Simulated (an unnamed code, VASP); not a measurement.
## InSb in VASP and in the unnamed code

```xyz
2
Lattice="-0.0262 3.2850 3.3112 3.2850 -0.0262 3.3112 3.2587 3.2587 0.0000" Properties=species:S:1:pos:R:3 pbc="T T T"
In    0.0000    0.0000   -0.0083
Sb    1.6294    1.6294    1.6639
```

Change from the starting cell: strained cell.

Alike in both runs: functional r2SCAN; k mesh 10 × 10 × 10; occupations gaussian, width 0.1 eV; no spin polarisation.

The unnamed code relaxed the structure, and its values are those at the end. VASP's run is a single point on that final structure, the one shown.

```csv
,VASP,unnamed code
version,VASP 6.6.1,unnamed code
potentials or method,"VASP PAW PBE potentials, release 64 (In_d, Sb)","scalar-relativistic, plane waves, PAW"
plane-wave cutoff (eV),550,500
valence electrons in the cell,18,28
```

VASP gave:

```
gap on the k mesh at the Fermi level (eV) : 0.08
least direct gap on the mesh (eV)         : 0.08
pressure (GPa)                            : -0.6
```

**Question.** What did the unnamed code give for the same quantities?

**Answer.** gap on the k mesh at the Fermi level (eV): 0.07; least direct gap on the mesh (eV): 0.07; pressure (GPa): -0.6.

VASP's potentials were made for PBE, not for r2SCAN. The functional is the same, so the differences come from potentials, cutoffs and numerics. VASP's potentials hold 18 valence electrons a cell and the unnamed code's 28, so a difference there can come from the potentials and not from the codes. The unnamed code's warnings: stress scf threshold loose.

Neither program's run includes spin-orbit coupling.

How long it took:

- unnamed code: 46 s of wall time on 4 threads of an Arm Neoverse V2, started by `dft run input.yaml --threads 4 --pin off --max-ram 10240MiB --backend cpu --events-out ev --progress --plain --runs-dir out`.

Each time is that of a single run on a host shared with other jobs, which can slow it. The unnamed code's time covers its whole relaxation, of 4 steps. The unnamed code was a development build. These times show the scale of the cost.
